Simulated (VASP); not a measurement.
# Zn2C in VASP: notebook

The runs below take Zn2C through single point, with r2SCAN.

Program: VASP 6.6.1. These are calculated values, not measurements. Logs are shortened: lines on timing, memory, paths and dates and some standing lists are left out, and cuts for length are marked.

## Step 1: The cell of the first run

It takes space group R-3m (No. 166, trigonal). Conventional cell: a = 3.657 Å, b = 3.657 Å, c = 8.904 Å, α = 90.00°, β = 90.00°, γ = 120.00°. Within 2.9 Å of C (site symmetry -3m) lie 8 Zn at 2.23 to 2.24 Å. Within 2.9 Å of Zn (site symmetry 3m) lie 4 C at 2.23 to 2.24 Å and 6 Zn at 2.58 Å.

## Step 2: Single point, r2SCAN (epitaxial 111 strain +0.3%)

POSCAR reads:

```
Zn2C
1.0
   -0.0104027420      2.5755379272      2.5755379272
    2.5755379272     -0.0104027420      2.5755379272
    2.5755379272      2.5755379272     -0.0104027420
C Zn
1 2
Direct
    0.0000000000      0.0000000000      0.0000000000
    0.2500000000      0.2500000000      0.2500000000
    0.7500000000      0.7500000000      0.7500000000
```

INCAR.step1 reads:

```
PREC = Accurate ; ENCUT = 660
ISMEAR = -1 ; SIGMA = 0.02
LREAL = False ; LASPH = True
NELM = 120 ; NBANDS = 21
GGA = PE ; ALGO = Normal
EDIFF = 1E-5 ; LWAVE = True
LCHARG = False ; GGA_COMPAT = False
```

INCAR.step2 reads:

```
PREC = Accurate ; ENCUT = 660
EDIFF = 1E-6 ; ISMEAR = -1
SIGMA = 0.02 ; LREAL = False
LASPH = True ; NELM = 120
ALGO = Normal ; ISIF = 2
LWAVE = False ; LCHARG = False
METAGGA = R2SCAN ; LMIXTAU = True
NBANDS = 21 ; ISTART = 1
GGA_COMPAT = False
```

KPOINTS reads:

```
regular mesh
0
Gamma
  8 8 8
```

Potentials or basis: VASP PAW PBE potentials, release 64 (C, Zn).

Started as:

```
$ cat potpaw_PBE.64/C/POTCAR potpaw_PBE.64/Zn/POTCAR > POTCAR
$ cp INCAR.step1 INCAR
$ mpirun -np 1 vasp_std > vasp.out
$ cp INCAR.step2 INCAR
$ mpirun -np 1 vasp_std > vasp.out
```

OUTCAR:

```text
PREC = Accurate
   ENCUT = 660
   EDIFF = 1E-6
   ISMEAR = -1
   LREAL = False
   LASPH = True
   NELM = 120
   ISIF = 2
   METAGGA = R2SCAN
   ISTART = 1

 ion  position               nearest neighbor table
   1  0.000  0.000  0.000-   2 2.23   3 2.23   3 2.24   3 2.24   3 2.24   2 2.24   2 2.24   2 2.24

   2  0.250  0.250  0.250-   1 2.23   1 2.24   1 2.24   1 2.24   3 2.58   3 2.58   3 2.58   3 2.58
                             3 2.58   3 2.58
   3  0.750  0.750  0.750-   1 2.23   1 2.24   1 2.24   1 2.24   2 2.58   2 2.58   2 2.58   2 2.58
                             2 2.58   2 2.58

  LATTYP: Found a trigonal (rhomboedric) cell.
 ALAT       =     3.6423755224
 COS(alpha) =     0.4959568985

  Lattice vectors:

 A1 = (  -0.0104027420,   2.5755379272,   2.5755379272)
 A2 = (   2.5755379272,  -0.0104027420,   2.5755379272)
 A3 = (   2.5755379272,   2.5755379272,  -0.0104027420)

Analysis of symmetry for initial positions (statically):
=====================================================================
 Subroutine PRICEL returns:
 Original cell was already a primitive cell.

 Routine SETGRP: Setting up the symmetry group for a
 trigonal (rhombohedral) supercell.

 Subroutine GETGRP returns: Found 12 space group operations
 (whereof 12 operations were pure point group operations)
 out of a pool of 12 trial point group operations.

The static configuration has the point symmetry D_3d.

Analysis of symmetry for dynamics (positions and initial velocities):
=====================================================================
 Subroutine PRICEL returns:
 Original cell was already a primitive cell.

 Routine SETGRP: Setting up the symmetry group for a
 trigonal (rhombohedral) supercell.

 Subroutine GETGRP returns: Found 12 space group operations
 (whereof 12 operations were pure point group operations)
 out of a pool of 12 trial point group operations.

The dynamic configuration has the point symmetry D_3d.

 Subroutine INISYM returns: Found 12 space group operations
 (whereof 12 operations are pure point group operations),
 and found     1 'primitive' translations

----------------------------------------------------------------------------------------

                                     Primitive cell

  volume of cell :      34.3761

  direct lattice vectors                    reciprocal lattice vectors
    -0.010402742  2.575537927  2.575537927    -0.192961965  0.193744510  0.193744510
     2.575537927 -0.010402742  2.575537927     0.193744510 -0.192961965  0.193744510
     2.575537927  2.575537927 -0.010402742     0.193744510  0.193744510 -0.192961965

  length of vectors
     3.642375522  3.642375522  3.642375522     0.335124141  0.335124141  0.335124141

  position of ions in fractional coordinates (direct lattice)
     0.000000000  0.000000000  0.000000000
     0.250000000  0.250000000  0.250000000
     0.750000000  0.750000000  0.750000000

  ion indices of the primitive-cell ions
   primitive index   ion index
                 1           1
                 2           2
                 3           3

----------------------------------------------------------------------------------------

 KPOINTS: regular mesh

Automatic generation of k-mesh.
 Grid dimensions read from file:
 generate k-points for:    8    8    8

 Generating k-lattice:

  Cartesian coordinates                     Fractional coordinates (reciprocal lattice)
    -0.024120246  0.024218064  0.024218064     0.125000000 -0.000000000 -0.000000000
     0.024218064 -0.024120246  0.024218064    -0.000000000  0.125000000 -0.000000000
     0.024218064  0.024218064 -0.024120246    -0.000000000 -0.000000000  0.125000000

  Length of vectors
     0.041890518  0.041890518  0.041890518

  Shift w.r.t. Gamma in fractional coordinates (k-lattice)
     0.000000000  0.000000000  0.000000000

 Subroutine IBZKPT returns following result:
 ===========================================

 Found     65 irreducible k-points:

 Following reciprocal coordinates:
            Coordinates               Weight
  0.000000  0.000000  0.000000      1.000000
  0.125000  0.000000  0.000000      6.000000
  0.250000  0.000000  0.000000      6.000000
  0.375000  0.000000  0.000000      6.000000
  0.500000  0.000000  0.000000      3.000000
  0.125000  0.125000  0.000000      6.000000
[... 16 lines left out ...]
  0.250000  0.125000  0.125000      6.000000
  0.375000  0.125000  0.125000      6.000000
 [... further k-points ...]
   k-points           NKPTS =     65   k-points in BZ     NKDIM =     65   number of bands    NBANDS=     21
   number of dos      NEDOS =    301   number of ions     NIONS =      3
   total plane-waves  NPLWV =  32768
   dimension x,y,z NGX =    32 NGY =   32 NGZ =   32
   dimension x,y,z NGXF=    64 NGYF=   64 NGZF=   64
   ions per type =               1   2
   NGX,Y,Z   is equivalent  to a cutoff of  14.61, 14.61, 14.61 a.u.
   NGXF,Y,Z  is equivalent  to a cutoff of  29.21, 29.21, 29.21 a.u.
 SYSTEM =  unknown system
   PREC   = accura    normal or accurate (medium, high low for compatibility)
   ISTART =      1    job   : 0-new  1-cont  2-samecut
   ICHARG =      0    charge: 1-file 2-atom 10-const
   ISPIN  =      1    spin polarized calculation?
   LNONCOLLINEAR =      F non collinear calculations
   LSORBIT =      F    spin-orbit coupling
   LASPH  =      T    aspherical Exc in radial PAW
   ENCUT  =  660.0 eV  48.51 Ry    6.96 a.u.   7.63  7.63  7.63*2*pi/ulx,y,z
   NELM   =    120;   NELMIN=  2; NELMDL=  0     # of ELM steps
   EDIFF  = 0.1E-05   stopping-criterion for ELM
   LREAL  =      F    real-space projection
   EDIFFG = 0.1E-04   stopping-criterion for IOM
   NSW    =      0    number of steps for IOM
   IBRION =     -1    ionic relax: 0-MD 1-quasi-New 2-CG
   NFREE  =      0    steps in history (QN), initial steepest desc. (CG)
   ISIF   =      2    stress and relaxation
   ISYM   =      2    0-nonsym 1-usesym 2-fastsym
   POTIM  = 0.5000    time-step for ionic-motion
   TEBEG  =    0.0;   TEEND  =   0.0 temperature during run
   PSTRESS=    0.0 pullay stress
   NELECT =      28.0000    total number of electrons
   NUPDOWN=      -1.0000    fix difference up-down
   EMIN   =  10.00;   EMAX   =-10.00  energy-range for DOS
   EFERMI =   0.00;   METHOD = LEGACY
   ISMEAR =    -1;   SIGMA  =   0.02  broadening in eV -4-tet -1-fermi 0-gaus
   EFERMI_NEDOS =   21; number of points for ismear=-14 and -15
   IALGO  =     38    algorithm
   IMIX   =      4    mixing-type and parameters
     AMIX     =   0.40;   BMIX     =  1.00
     AMIX_MAG =   1.60;   BMIX_MAG =  1.00
  volume/ion in A,a.u.               =      11.46        77.33
  Fermi-wavevector in a.u.,A,eV,Ry     =   1.528886  2.889176 31.803520  2.337493
  Thomas-Fermi vector in A             =   2.636583
   LORBIT       =      0    0 simple, 1 ext, 2 COOP (PROOUT), +10 PAW based schemes
   METAGGA = R2SCAN    functional components
   LHFCALC =     F    Hartree Fock is set to
   AEXX    =    0.0000 exact exchange contribution
   IVDW    =     0    specifies the selected vdW correction
   LEPSILON=     F    determine dielectric tensor
   LRPA    =     F    only Hartree local field effects (RPA)
 non-spin polarized calculation
  energy-cutoff  :      660.00
  volume of cell :       34.38
 maximum number of plane-waves:      1363
 NGX is ok and might be reduce to    32

 number of electron      28.0000004 magnetization

 Free energy of the ion-electron system (eV)
  ---------------------------------------------------
  ext. energy  EPLUGINS =         0.00000000
  ---------------------------------------------------
  free energy    TOTEN  =       -25.84005300 eV

  energy without entropy =      -25.83999179  energy(sigma->0) =      -25.84002239

 E-fermi :   4.6155     XC(G=0): -13.0044

 val. band max:        4.5575307077   @ k =   0.0000   0.0000   0.0000
 cond. band min:       4.6583735065   @ k =   0.0000   0.0000   0.0000
 fundamental gap:      0.1008427989
 Fermi energy:         4.6154660357

 k-point     1 :       0.0000    0.0000    0.0000
  band No.  band energies     occupation
      1     -10.1842      2.00000
      2      -4.4816      2.00000
      3      -4.4816      2.00000
      4      -4.4769      2.00000
      5      -4.2409      2.00000
      6      -4.2409      2.00000
[... 13 lines left out ...]
     20      16.2218      0.00000
     21      16.2218      0.00000

 k-point     2 :       0.1250    0.0000    0.0000
  band No.  band energies     occupation
      1      -9.9801      2.00000
      2      -4.4886      2.00000
      3      -4.4300      2.00000
      4      -4.4264      2.00000
      5      -4.1811      2.00000
      6      -4.1802      2.00000
[... 13 lines left out ...]
     20      15.1628      0.00000
     21      15.2298      0.00000

 k-point     3 :       0.2500    0.0000    0.0000
  band No.  band energies     occupation
      1      -9.4197      2.00000
      2      -4.4726      2.00000
      3      -4.2880      2.00000
      4      -4.2856      2.00000
      5      -4.0093      2.00000
      6      -4.0066      2.00000
[... 13 lines left out ...]
     20      14.6715      0.00000
     21      14.7553      0.00000

 k-point     4 :       0.3750    0.0000    0.0000
  band No.  band energies     occupation
      1      -8.7135      2.00000
      2      -4.3367      2.00000
      3      -4.0929      2.00000
      4      -4.0912      2.00000
      5      -3.7599      2.00000
      6      -3.7561      2.00000
[... 13 lines left out ...]
     20      15.8181      0.00000
     21      15.9423      0.00000

 k-point     5 :       0.5000    0.0000    0.0000
  band No.  band energies     occupation
      1      -8.3507      2.00000
      2      -4.1489      2.00000
      3      -3.9702      2.00000
      4      -3.9691      2.00000
      5      -3.5512      2.00000
      6      -3.5464      2.00000
[... 13 lines left out ...]
     20      17.0436      0.00000
     21      17.1828      0.00000

 k-point     6 :       0.1250    0.1250    0.0000
  band No.  band energies     occupation
      1      -9.9117      2.00000
      2      -4.5859      2.00000
      3      -4.3580      2.00000
      4      -4.3549      2.00000
      5      -4.2149      2.00000
      6      -4.1246      2.00000
[... 13 lines left out ...]
     20      16.4093      0.00000
     21      17.0821      0.00000

 k-point     7 :       0.2500    0.1250   -0.0000
  band No.  band energies     occupation
      1      -9.4692      2.00000
      2      -4.6326      2.00000
      3      -4.2247      2.00000
      4      -4.2132      2.00000
      5      -4.1035      2.00000
      6      -3.9731      2.00000
[... 13 lines left out ...]
     20      16.3075      0.00000
     21      16.7819      0.00000
[... 291 lines left out ...]
      1      -7.8232      2.00000
      2      -4.4826      2.00000
      3      -4.0405      2.00000
      4      -3.8923      2.00000
      5      -3.7544      2.00000
      6      -3.6693      2.00000
[... 13 lines left out ...]
     20      17.0126      0.00000
     21      20.3512      0.00000

 k-point    21 :       0.5000    0.5000    0.0000
  band No.  band energies     occupation
      1      -7.7740      2.00000
      2      -4.9574      2.00000
      3      -4.0619      2.00000
      4      -3.8915      2.00000
      5      -3.5050      2.00000
      6      -3.4954      2.00000
[... 13 lines left out ...]
     20      19.8656      0.00000
     21      20.6743      0.00000

 k-point    22 :       0.1250    0.1250    0.1250
  band No.  band energies     occupation
      1      -9.9776      2.00000
      2      -4.4850      2.00000
      3      -4.4300      2.00000
      4      -4.4300      2.00000
      5      -4.1807      2.00000
      6      -4.1807      2.00000
[... 13 lines left out ...]
     20      15.1520      0.00000
     21      15.1520      0.00000

 k-point    23 :       0.2500    0.1250    0.1250
  band No.  band energies     occupation
      1      -9.6525      2.00000
      2      -4.5331      2.00000
      3      -4.3837      2.00000
      4      -4.2484      2.00000
      5      -4.1371      2.00000
      6      -4.0474      2.00000
[... 13 lines left out ...]
     20      14.9741      0.00000
     21      16.3217      0.00000

 k-point    24 :       0.3750    0.1250    0.1250
  band No.  band energies     occupation
      1      -9.0324      2.00000
      2      -4.4940      2.00000
      3      -4.2282      2.00000
      4      -4.0638      2.00000
      5      -3.9552      2.00000
      6      -3.8322      2.00000
[... 13 lines left out ...]
     20      15.5350      0.00000
     21      16.6564      0.00000

 [... further k-points ...]

------------------------ aborting loop because EDIFF is reached ----------------------------------------

  FORCE on cell =-STRESS in cart. coord.  units (eV):
  Direction    XX          YY          ZZ          XY          YZ          ZX
  --------------------------------------------------------------------------------------
  -------------------------------------------------------------------------------------
  Total       -0.0042666     -0.0042666     -0.0042666      0.0554609      0.0554609      0.0554609
  in kB       -0.1988546     -0.1988546     -0.1988546      2.5848802      2.5848802      2.5848802
  external PRESSURE =      -0.1988546 kB  Pullay stress =       0.0000000 kB

 VOLUME and BASIS-vectors are now :
 -----------------------------------------------------------------------------
  energy-cutoff  :      660.00
  volume of cell :       34.38
      direct lattice vectors                 reciprocal lattice vectors
    -0.010402742  2.575537927  2.575537927    -0.192961965  0.193744510  0.193744510
     2.575537927 -0.010402742  2.575537927     0.193744510 -0.192961965  0.193744510
     2.575537927  2.575537927 -0.010402742     0.193744510  0.193744510 -0.192961965

 POSITION                                       TOTAL-FORCE (eV/Angst)
 -----------------------------------------------------------------------------------
      0.00000      0.00000      0.00000         0.000000     -0.000000     -0.000000
      1.28517      1.28517      1.28517        -0.001086     -0.001086     -0.001086
      3.85550      3.85550      3.85550         0.001086      0.001086      0.001086
 -----------------------------------------------------------------------------------
    total drift:                               -0.000000     -0.000000      0.000000

  FREE ENERGIE OF THE ION-ELECTRON SYSTEM (eV)
  ---------------------------------------------------
  free  energy   TOTEN  =       -25.8400529955 eV

  energy  without entropy=      -25.8399917884  energy(sigma->0) =      -25.84002239
```

Run time: 2.6 min. Hardware: 1 thread of Intel Xeon 8259CL, shared host; peak memory 0.22 GiB.

What came out:

- Free energy: -25.8401 eV
- Pressure: 0.0 GPa
- Band gap on the k mesh: 0.10 eV

Stress tensor (GPa, compression positive):
```
-0.02  0.26  0.26
 0.26 -0.02  0.26
 0.26  0.26 -0.02
```

Caveat: the cell differs from its parent crystal (epitaxial 111 strain +0.3%); the structure was generated, so it needn't be the stable form of Zn2C; the PAW data sets were made with another functional, which shifts forces and pressure a little.

## Step 3: Single point, r2SCAN (shear xy strain +1.7%)

POSCAR reads:

```
Zn2C
1.0
    0.0221703616      2.5779490272      2.5779490272
    2.5779490272      0.0221703616      2.5779490272
    2.6001193888      2.6001193888      0.0000000000
C Zn
1 2
Direct
    0.0000000000      0.0000000000      0.0000000000
    0.2500000000      0.2500000000      0.2500000000
    0.7500000000      0.7500000000      0.7500000000
```

INCAR.step1 reads:

```
ALGO = Normal
EDIFF = 1E-5
ENCUT = 660
GGA = PE
GGA_COMPAT = False
ISMEAR = -1
LASPH = True
LCHARG = False
LREAL = False
LWAVE = True
NBANDS = 21
NELM = 120
PREC = Accurate
SIGMA = 0.02
```

INCAR.step2 reads:

```
ALGO = Normal
EDIFF = 1E-6
ENCUT = 660
GGA_COMPAT = False
ISIF = 2
ISMEAR = -1
ISTART = 1
LASPH = True
LCHARG = True
LELF = True
LMIXTAU = True
LREAL = False
LVHAR = True
LWAVE = False
METAGGA = R2SCAN
NBANDS = 21
NELM = 120
PREC = Accurate
SIGMA = 0.02
```

KPOINTS reads:

```
k-points
0
Gamma
  8 8 8
```

Potentials or basis: VASP PAW PBE potentials, release 64 (C, Zn).

Started as:

```
$ cat potpaw_PBE.64/C/POTCAR potpaw_PBE.64/Zn/POTCAR > POTCAR
$ cp INCAR.step1 INCAR
$ mpirun -np 1 vasp_std > vasp.out
$ cp INCAR.step2 INCAR
$ mpirun -np 1 vasp_std > vasp.out
```

OUTCAR:

```text
EDIFF = 1E-6
   ENCUT = 660
   ISIF = 2
   ISMEAR = -1
   ISTART = 1
   LASPH = True
   LREAL = False
   METAGGA = R2SCAN
   NELM = 120
   PREC = Accurate

 ion  position               nearest neighbor table
   1  0.000  0.000  0.000-   3 2.22   3 2.22   2 2.22   2 2.22   2 2.25   3 2.25   3 2.25   2 2.25

   2  0.250  0.250  0.250-   1 2.22   1 2.22   1 2.25   1 2.25   3 2.58   3 2.58   3 2.58   3 2.58
                             3 2.58   3 2.58
   3  0.750  0.750  0.750-   1 2.22   1 2.22   1 2.25   1 2.25   2 2.58   2 2.58   2 2.58   2 2.58
                             2 2.58   2 2.58
[... 775 lines left out ...]
  Direction    XX          YY          ZZ          XY          YZ          ZX
  --------------------------------------------------------------------------------------
  -------------------------------------------------------------------------------------
  Total        0.1055527      0.1055527      0.0980223     -0.2371542      0.0000000     -0.0000000
  in kB        4.9358179      4.9358179      4.5836847    -11.0897204      0.0000000     -0.0000000
  external PRESSURE =       4.8184402 kB  Pullay stress =       0.0000000 kB

 VOLUME and BASIS-vectors are now :
 -----------------------------------------------------------------------------
  energy-cutoff  :      660.00
  volume of cell :       34.26
      direct lattice vectors                 reciprocal lattice vectors
     0.022170362  2.577949027  2.577949027    -0.195635094  0.195635094  0.193952632
     2.577949027  0.022170362  2.577949027     0.195635094 -0.195635094  0.193952632
     2.600119389  2.600119389  0.000000000     0.192298862  0.192298862 -0.193952632

 POSITION                                       TOTAL-FORCE (eV/Angst)
 -----------------------------------------------------------------------------------
      0.00000      0.00000      0.00000         0.000000      0.000000      0.000000
      1.30006      1.30006      1.28897         0.000000      0.000000      0.004510
      3.90018      3.90018      3.86692        -0.000000     -0.000000     -0.004510
 -----------------------------------------------------------------------------------
    total drift:                               -0.000000     -0.000000      0.000000

  FREE ENERGIE OF THE ION-ELECTRON SYSTEM (eV)
  ---------------------------------------------------
  free  energy   TOTEN  =       -25.8380512719 eV

  energy  without entropy=      -25.8379945301  energy(sigma->0) =      -25.83802290
```

It took 3.9 min on 1 thread of Intel Xeon 8259CL, shared host; peak memory 0.24 GiB.

Results:

- Free energy: -25.8381 eV
- Pressure: 0.5 GPa
- Largest force: 0.005 eV/Å
- Band gap on the k mesh: 0.10 eV

Forces in eV/Å, atoms in the order of the input:
```
C    0.000  0.000  0.000
Zn   0.000  0.000  0.005
Zn   0.000  0.000 -0.005
```

Caveat: the cell differs from its parent crystal (shear xy strain +1.7%); the structure was generated, so it needn't be the stable form of Zn2C; the PAW data sets were made with another functional, which shifts forces and pressure a little.
